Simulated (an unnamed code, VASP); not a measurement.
**HfF5 in VASP and in the unnamed code**

```xyz
6
Lattice="4.0557 0.0000 0.0000 -2.0279 3.5124 0.0000 0.0000 0.0000 4.3439" Properties=species:S:1:pos:R:3 pbc="T T T"
Hf    0.0000    0.0000    0.0000
F     0.0000    2.3416    0.0000
F     2.0279    1.1708    0.0000
F     2.0279    0.0000    2.1719
F     1.0139    1.7562    2.1719
F    -1.0139    1.7562    2.1719
```

Change from the starting cell: species swapped into the ScBe5 type (P6/mmm, No. 191).

Alike in both runs: functional PBE; k mesh 12 × 12 × 10; occupations gaussian, width 0.1 eV; no spin polarisation.

The unnamed code relaxed the structure, and its values are those at the end. VASP's run is a single point on that final structure, the one shown.

|  | VASP | unnamed code |
| --- | --- | --- |
| version | VASP 6.6.1 | unnamed code |
| potentials or method | VASP PAW PBE potentials, release 64 (Hf_pv, F) | scalar-relativistic, plane waves, PAW |
| plane-wave cutoff (eV) | 520 | 420 |
| valence electrons in the cell | 45 | 61 |

VASP gave:

- gap on the k mesh at the Fermi level (eV): none
- pressure (GPa): -1.5

Q: Estimate the unnamed code's values.

A: gap on the k mesh at the Fermi level (eV): none; pressure (GPa): 0.0.

A gap of «none» marks a metal or a gap that the smearing closes. VASP's potentials hold 45 valence electrons a cell and the unnamed code's 61, so a difference there can come from the potentials and not from the codes.

Spin-orbit coupling is off throughout.

How long it took:

|  | VASP | unnamed code |
| --- | --- | --- |
| wall time | not given | 51 s |
| run on | 1 core | 1 thread |
| processor | Intel Xeon 6975P-C (Granite Rapids) | Intel Xeon Platinum 8259CL (Skylake/Cascade Lake) |
| launch command | `mpirun -np 1 vasp_std > vasp.out` | `dft run input.yaml --threads 1 --pin off --max-ram 2560MiB --backend cpu --events-out ev --progress --plain --runs-dir out` |

Each run was timed once on a shared host, so it is rough. The unnamed code's time covers its whole relaxation, of 4 steps. The unnamed code was a development build. These times show the scale of the cost.
